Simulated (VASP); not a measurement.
# C (P6_3/mmc) in VASP: a series of runs

C is run at these levels: PBEsol; tasks: single point.

All numbers are computed with VASP 6.6.1; they aren't measurements. Logs are shortened: lines on timing, memory, paths and dates and some standing lists are left out, and cuts for length are marked.

### 1 The cell of the first run

Symmetry: P6_3/mmc, No. 194, hexagonal system. Conventional cell: a = 2.459 Å, b = 2.459 Å, c = 7.286 Å, α = 90.00°, β = 90.00°, γ = 120.00°. Within 1.9 Å of C (site symmetry -6m2) lie 3 C at 1.42 Å. Within 1.9 Å of C (site symmetry -6m2) lie 3 C at 1.42 Å.

### 2 Single point, PBEsol

Contents of INCAR:

```
PREC     = Accurate       # precision mode
ENCUT    = 600            # plane-wave cutoff, eV
EDIFF    = 1E-6           # SCF threshold, eV
ISMEAR   = 0              # smearing method
SIGMA    = 0.01           # smearing width, eV
LREAL    = False          # projectors in reciprocal space
LASPH    = True           # aspherical terms in the spheres
NELM     = 120            # most SCF steps
ALGO     = Normal         # electronic algorithm
ISIF     = 2              # what is computed and relaxed
LWAVE    = False          # write WAVECAR
LCHARG   = False          # write CHGCAR
GGA      = PS             # functional
NBANDS   = 16             # bands
GGA_COMPAT= False
```

Contents of KPOINTS:

```
Automatic mesh
0
Gamma
  10 10 4
```

Contents of POSCAR:

```
C
1.0
    2.4588354633      0.0000000000      0.0000000000
   -1.2294177317      2.1294139750      0.0000000000
    0.0000000000      0.0000000000      7.2856782297
C
4
Direct
    0.0000000000      0.0000000000      0.0025001779
    0.0000000000      0.0000000000      0.5025001779
    0.3333333333      0.6666666667      0.0024998221
    0.6666666667      0.3333333333      0.5024998221
```

Potentials or basis: VASP PAW PBE potentials, release 64 (C).

Command:

```
$ cat potpaw_PBE.64/C/POTCAR > POTCAR
$ mpirun -np 1 vasp_std > vasp.out
```

OUTCAR:

```text
PREC = Accurate
   ENCUT = 600
   EDIFF = 1E-6
   ISMEAR = 0
   LREAL = False
   LASPH = True
   NELM = 120
   ISIF = 2
   GGA = PS

 ion  position               nearest neighbor table
   1  0.000  0.000  0.003-   3 1.42   3 1.42   3 1.42
   2  0.000  0.000  0.503-   4 1.42   4 1.42   4 1.42
   3  0.333  0.667  0.002-   1 1.42   1 1.42   1 1.42
   4  0.667  0.333  0.502-   2 1.42   2 1.42   2 1.42

  LATTYP: Found a hexagonal cell.
 ALAT       =     2.4588354633
 C/A-ratio  =     2.9630604969

  Lattice vectors:

 A1 = (   2.4588354633,   0.0000000000,   0.0000000000)
 A2 = (  -1.2294177317,   2.1294139750,   0.0000000000)
 A3 = (   0.0000000000,   0.0000000000,   7.2856782297)

Analysis of symmetry for initial positions (statically):
=====================================================================
 Subroutine PRICEL returns:
 Original cell was already a primitive cell.

 Routine SETGRP: Setting up the symmetry group for a
 hexagonal supercell.

 Subroutine GETGRP returns: Found 24 space group operations
 (whereof  6 operations were pure point group operations)
 out of a pool of 24 trial point group operations.

The static configuration has the point symmetry C_3v.
 The point group associated with its full space group is D_6h.

Analysis of symmetry for dynamics (positions and initial velocities):
=====================================================================
 Subroutine PRICEL returns:
 Original cell was already a primitive cell.

 Routine SETGRP: Setting up the symmetry group for a
 hexagonal supercell.

 Subroutine GETGRP returns: Found 24 space group operations
 (whereof  6 operations were pure point group operations)
 out of a pool of 24 trial point group operations.

The dynamic configuration has the point symmetry C_3v.
 The point group associated with its full space group is D_6h.

 Subroutine INISYM returns: Found 24 space group operations
 (whereof  6 operations are pure point group operations),
 and found     1 'primitive' translations

----------------------------------------------------------------------------------------

                                     Primitive cell

  volume of cell :      38.1469

  direct lattice vectors                    reciprocal lattice vectors
     2.458835463  0.000000000  0.000000000     0.406696591  0.234806386  0.000000000
    -1.229417732  2.129413975  0.000000000     0.000000000  0.469612772  0.000000000
     0.000000000  0.000000000  7.285678230     0.000000000  0.000000000  0.137255581

  length of vectors
     2.458835463  2.458835463  7.285678230     0.469612772  0.469612772  0.137255581

  position of ions in fractional coordinates (direct lattice)
     0.000000000  0.000000000  0.002500178
     0.000000000  0.000000000  0.502500178
     0.333333333  0.666666667  0.002499822
     0.666666667  0.333333333  0.502499822

  ion indices of the primitive-cell ions
   primitive index   ion index
                 1           1
                 2           2
                 3           3
                 4           4

----------------------------------------------------------------------------------------

 KPOINTS: Automatic mesh

Automatic generation of k-mesh.
 Grid dimensions read from file:
 generate k-points for:   10   10    4

 Generating k-lattice:

  Cartesian coordinates                     Fractional coordinates (reciprocal lattice)
     0.040669659  0.023480639  0.000000000     0.100000000  0.000000000  0.000000000
     0.000000000  0.046961277  0.000000000     0.000000000  0.100000000  0.000000000
     0.000000000  0.000000000  0.034313895     0.000000000  0.000000000  0.250000000

  Length of vectors
     0.046961277  0.046961277  0.034313895

  Shift w.r.t. Gamma in fractional coordinates (k-lattice)
     0.000000000  0.000000000  0.000000000

 Subroutine IBZKPT returns following result:
 ===========================================

 Found     42 irreducible k-points:

 Following reciprocal coordinates:
            Coordinates               Weight
  0.000000  0.000000  0.000000      1.000000
  0.100000 -0.000000  0.000000      6.000000
  0.200000 -0.000000  0.000000      6.000000
  0.300000 -0.000000  0.000000      6.000000
  0.400000 -0.000000  0.000000      6.000000
  0.500000 -0.000000  0.000000      3.000000
[... 16 lines left out ...]
  0.300000  0.100000  0.250000     24.000000
  0.400000  0.100000  0.250000     24.000000
 [... further k-points ...]
   k-points           NKPTS =     42   k-points in BZ     NKDIM =     42   number of bands    NBANDS=     16
   number of dos      NEDOS =    301   number of ions     NIONS =      4
   total plane-waves  NPLWV =  24000
   dimension x,y,z NGX =    20 NGY =   20 NGZ =   60
   dimension x,y,z NGXF=    40 NGYF=   40 NGZF=  120
   ions per type =               4
   NGX,Y,Z   is equivalent  to a cutoff of  13.52, 13.52, 13.69 a.u.
   NGXF,Y,Z  is equivalent  to a cutoff of  27.04, 27.04, 27.38 a.u.
 SYSTEM =  unknown system
   PREC   = accura    normal or accurate (medium, high low for compatibility)
   ISTART =      0    job   : 0-new  1-cont  2-samecut
   ICHARG =      2    charge: 1-file 2-atom 10-const
   ISPIN  =      1    spin polarized calculation?
   LNONCOLLINEAR =      F non collinear calculations
   LSORBIT =      F    spin-orbit coupling
   LASPH  =      T    aspherical Exc in radial PAW
   ENCUT  =  600.0 eV  44.10 Ry    6.64 a.u.   4.91  4.91 14.55*2*pi/ulx,y,z
   NELM   =    120;   NELMIN=  2; NELMDL= -5     # of ELM steps
   EDIFF  = 0.1E-05   stopping-criterion for ELM
   LREAL  =      F    real-space projection
   EDIFFG = 0.1E-04   stopping-criterion for IOM
   NSW    =      0    number of steps for IOM
   IBRION =     -1    ionic relax: 0-MD 1-quasi-New 2-CG
   NFREE  =      0    steps in history (QN), initial steepest desc. (CG)
   ISIF   =      2    stress and relaxation
   ISYM   =      2    0-nonsym 1-usesym 2-fastsym
   POTIM  = 0.5000    time-step for ionic-motion
   TEBEG  =    0.0;   TEEND  =   0.0 temperature during run
   PSTRESS=    0.0 pullay stress
   NELECT =      16.0000    total number of electrons
   NUPDOWN=      -1.0000    fix difference up-down
   EMIN   =  10.00;   EMAX   =-10.00  energy-range for DOS
   EFERMI =   0.00;   METHOD = LEGACY
   ISMEAR =     0;   SIGMA  =   0.01  broadening in eV -4-tet -1-fermi 0-gaus
   EFERMI_NEDOS =   21; number of points for ismear=-14 and -15
   IALGO  =     38    algorithm
   IMIX   =      4    mixing-type and parameters
     AMIX     =   0.40;   BMIX     =  1.00
     AMIX_MAG =   1.60;   BMIX_MAG =  1.00
  volume/ion in A,a.u.               =       9.54        64.36
  Fermi-wavevector in a.u.,A,eV,Ry     =   1.225448  2.315761 20.432187  1.501723
  Thomas-Fermi vector in A             =   2.360486
   LORBIT       =      0    0 simple, 1 ext, 2 COOP (PROOUT), +10 PAW based schemes
   GGA     = PS    functional components
   LHFCALC =     F    Hartree Fock is set to
   AEXX    =    0.0000 exact exchange contribution
   IVDW    =     0    specifies the selected vdW correction
   LEPSILON=     F    determine dielectric tensor
   LRPA    =     F    only Hartree local field effects (RPA)
 non-spin polarized calculation
 Gauss-broadening in eV      SIGMA  =   0.01
  energy-cutoff  :      600.00
  volume of cell :       38.15
 maximum number of plane-waves:      1298
 NGX is ok and might be reduce to    20

 number of electron      16.0000000 magnetization

 Free energy of the ion-electron system (eV)
  ---------------------------------------------------
  ext. energy  EPLUGINS =         0.00000000
  ---------------------------------------------------
  free energy    TOTEN  =       -38.59729445 eV

  energy without entropy =      -38.59729445  energy(sigma->0) =      -38.59729445

 E-fermi :   3.3125     XC(G=0):  -9.9785

 val. band max:        3.2485050737   @ k =   0.3000   0.3000   0.0000
 cond. band min:       4.7845371478   @ k =   0.3000   0.3000   0.0000
 fundamental gap:      1.5360320741
 Fermi energy:         3.3125051338

 k-point     1 :       0.0000    0.0000    0.0000
  band No.  band energies     occupation
      1     -15.6633      2.00000
      2     -15.5053      2.00000
      3      -4.3638      2.00000
      4      -3.0678      2.00000
      5       0.9628      2.00000
      6       0.9628      2.00000
[... 8 lines left out ...]
     15      15.4669      0.00000
     16      15.5741      0.00000

 k-point     2 :       0.1000   -0.0000    0.0000
  band No.  band energies     occupation
      1     -15.4245      2.00000
      2     -15.2690      2.00000
      3      -4.0734      2.00000
      4      -2.7907      2.00000
      5       0.0373      2.00000
      6       0.0545      2.00000
[... 8 lines left out ...]
     15      14.6365      0.00000
     16      14.7814      0.00000

 k-point     3 :       0.2000   -0.0000    0.0000
  band No.  band energies     occupation
      1     -14.7119      2.00000
      2     -14.5640      2.00000
      3      -3.2118      2.00000
      4      -2.1625      2.00000
      5      -2.1261      2.00000
      6      -1.9724      2.00000
[... 8 lines left out ...]
     15      15.8333      0.00000
     16      15.8562      0.00000

 k-point     4 :       0.3000   -0.0000    0.0000
  band No.  band energies     occupation
      1     -13.5383      2.00000
      2     -13.4025      2.00000
      3      -4.8029      2.00000
      4      -4.7451      2.00000
      5      -1.8181      2.00000
      6      -1.5569      2.00000
[... 8 lines left out ...]
     15      19.1512      0.00000
     16      19.1732      0.00000

 k-point     5 :       0.4000   -0.0000    0.0000
  band No.  band energies     occupation
      1     -11.9353      2.00000
      2     -11.8162      2.00000
      3      -7.4074      2.00000
      4      -7.3289      2.00000
      5      -2.2334      2.00000
      6      -2.2096      2.00000
[... 8 lines left out ...]
     15      17.5673      0.00000
     16      19.5750      0.00000

 k-point     6 :       0.5000   -0.0000    0.0000
  band No.  band energies     occupation
      1     -10.2993      2.00000
      2     -10.2429      2.00000
      3      -9.3447      2.00000
      4      -9.3012      2.00000
      5      -2.4689      2.00000
      6      -2.4448      2.00000
[... 8 lines left out ...]
     15      17.4229      0.00000
     16      18.3147      0.00000
[... 267 lines left out ...]
 k-point    21 :       0.1000    0.1000    0.2500
  band No.  band energies     occupation
      1     -14.9275      2.00000
      2     -14.8212      2.00000
      3      -3.3356      2.00000
      4      -2.4540      2.00000
      5      -1.3107      2.00000
      6      -1.2991      2.00000
[... 8 lines left out ...]
     15      14.3536      0.00000
     16      14.3803      0.00000

 k-point    22 :       0.2000    0.1000    0.2500
  band No.  band energies     occupation
      1     -13.9857      2.00000
      2     -13.8864      2.00000
      3      -3.4900      2.00000
      4      -3.4614      2.00000
      5      -2.2118      2.00000
      6      -1.7473      2.00000
[... 8 lines left out ...]
     15      16.2112      0.00000
     16      16.3247      0.00000

 k-point    23 :       0.3000    0.1000    0.2500
  band No.  band energies     occupation
      1     -12.5979      2.00000
      2     -12.5086      2.00000
      3      -6.0265      2.00000
      4      -5.9804      2.00000
      5      -2.6740      2.00000
      6      -2.6519      2.00000
[... 8 lines left out ...]
     15      18.0735      0.00000
     16      18.7962      0.00000

 k-point    24 :       0.4000    0.1000    0.2500
  band No.  band energies     occupation
      1     -10.8339      2.00000
      2     -10.7601      2.00000
      3      -8.4381      2.00000
      4      -8.3800      2.00000
      5      -3.1548      2.00000
      6      -3.1310      2.00000
[... 8 lines left out ...]
     15      16.7434      0.00000
     16      17.8238      0.00000

 [... further k-points ...]

------------------------ aborting loop because EDIFF is reached ----------------------------------------

  FORCE on cell =-STRESS in cart. coord.  units (eV):
  Direction    XX          YY          ZZ          XY          YZ          ZX
  --------------------------------------------------------------------------------------
  -------------------------------------------------------------------------------------
  Total        0.1061222      0.1061222     -0.0527723     -0.0000000     -0.0000000      0.0000000
  in kB        4.4571515      4.4571515     -2.2164437     -0.0000000     -0.0000000      0.0000000
  external PRESSURE =       2.2326198 kB  Pullay stress =       0.0000000 kB

 VOLUME and BASIS-vectors are now :
 -----------------------------------------------------------------------------
  energy-cutoff  :      600.00
  volume of cell :       38.15
      direct lattice vectors                 reciprocal lattice vectors
     2.458835463  0.000000000  0.000000000     0.406696591  0.234806386  0.000000000
    -1.229417732  2.129413975  0.000000000     0.000000000  0.469612772  0.000000000
     0.000000000  0.000000000  7.285678230     0.000000000  0.000000000  0.137255581

 POSITION                                       TOTAL-FORCE (eV/Angst)
 -----------------------------------------------------------------------------------
      0.00000      0.00000      0.01822        -0.000000     -0.000000     -0.000000
      0.00000      0.00000      3.66105        -0.000000      0.000000     -0.000000
     -0.00000      1.41961      0.01821         0.000000     -0.000000      0.000000
      1.22942      0.70980      3.66105        -0.000000      0.000000     -0.000000
 -----------------------------------------------------------------------------------
    total drift:                                0.000000      0.000000      0.003091

  FREE ENERGIE OF THE ION-ELECTRON SYSTEM (eV)
  ---------------------------------------------------
  free  energy   TOTEN  =       -38.5972944477 eV

  energy  without entropy=      -38.5972944477  energy(sigma->0) =      -38.59729445
```

Wall time 16 s (1 thread of Intel Xeon Platinum 8488C (Sapphire Rapids), shared host); peak memory 0.16 GiB.

Results:

```yaml
Free_energy: -38.5973 eV
Pressure: 0.2 GPa
```

Caveat: this functional lacks dispersion, which binds layers or chains, so the pressure and a relaxed spacing across them are unreliable; the PAW data sets were made with another functional, which shifts forces and pressure a little.

### 3 Single point, PBEsol (in-plane strain -0.01, then relaxed in part)

Contents of INCAR:

```
PREC = Accurate ; ENCUT = 600
EDIFF = 1E-6 ; ISMEAR = 0
SIGMA = 0.01 ; LREAL = False
LASPH = True ; NELM = 120
ALGO = Normal ; ISIF = 2
LWAVE = False ; LCHARG = False
GGA = PS ; NBANDS = 16
GGA_COMPAT = False
```

KPOINTS is that of step 2.

Contents of POSCAR:

```
C
1.0
    2.4342471087      0.0000000000      0.0000000000
   -1.2171235543      2.1081198352      0.0000000000
    0.0000000000      0.0000000000      7.3293922991
C
4
Direct
    0.0000000000      0.0000000000      0.0025000000
    0.0000000000      0.0000000000      0.5025000000
    0.3333333333      0.6666666667      0.0025000000
    0.6666666667      0.3333333333      0.5025000000
```

Potentials or basis: VASP PAW PBE potentials, release 64 (C).

Command:

```
$ cat potpaw_PBE.64/C/POTCAR > POTCAR
$ mpirun -np 1 vasp_std > vasp.out
```

It took 16 s on 1 thread of Intel Xeon Platinum 8488C (Sapphire Rapids), shared host; peak memory 0.16 GiB.

It converged, with:

```yaml
Free_energy: -38.5643 eV
Pressure: 8.3 GPa
```

Stress tensor (GPa, compression positive):
```
12.60  0.00  0.00
 0.00 12.60  0.00
 0.00  0.00 -0.30
```

Caveat: the cell differs from its parent crystal (in-plane strain -0.01, then relaxed in part); the stress differs along the axes, from -0 to 13 GPa; this functional lacks dispersion, which binds layers or chains, so the pressure and a relaxed spacing across them are unreliable; the PAW data sets were made with another functional, which shifts forces and pressure a little.

[end of part 1 of 2]
